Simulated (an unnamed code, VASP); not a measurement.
TePb in VASP and in the unnamed code

```xyz
2
Lattice="0.0000 3.0854 3.0854 3.0854 0.0000 3.0854 3.0854 3.0854 0.0000" Properties=species:S:1:pos:R:3 pbc="T T T"
Pb    0.0000    0.0000    0.0000
Te    3.0854    3.0854    3.0854
```

Alike in both runs: task relaxation of cell and atoms; functional PBE; k mesh 11 × 11 × 11; occupations fermi-dirac, width 0.1 eV; no spin polarisation.

|  | VASP | unnamed code |
| --- | --- | --- |
| version | VASP 6.6.1 | unnamed code |
| potentials or method | VASP PAW PBE potentials, release 64 (Pb_d, Te) | PAW with the unnamed code's default frozen-core files, scalar-relativistic |
| plane-wave cutoff (eV) | 600 | 420 |
| valence electrons in the cell | 20 | 30 |

VASP gave:

- relaxed volume (Å³/atom): 35.39
- relaxed length of the cell vector where the two differ most in proportion (Å): 4.643

Problem. What did the unnamed code give for the same quantities?

Solution. Relaxed volume (Å³/atom): 35.40; relaxed length of the cell vector where the two differ most in proportion (Å): 4.644.

VASP's potentials hold 20 valence electrons a cell and the unnamed code's 30, so a difference there can come from the potentials and not from the codes.

Neither program's run includes spin-orbit coupling. Noted on VASP's run: the volume moved by over 15 %.

Time and hardware:

- unnamed code: 7.5 s of wall time on 1 thread of an Intel Xeon 6975P-C (Granite Rapids), started by `dft run input.yaml --threads 1 --pin off --max-ram 3584MiB --backend cpu --events-out ev --progress --plain --runs-dir out`.

Each run was timed once on a host shared with other jobs, which can slow it. The unnamed code's time covers its whole relaxation, of 5 steps. The unnamed code was a development build.
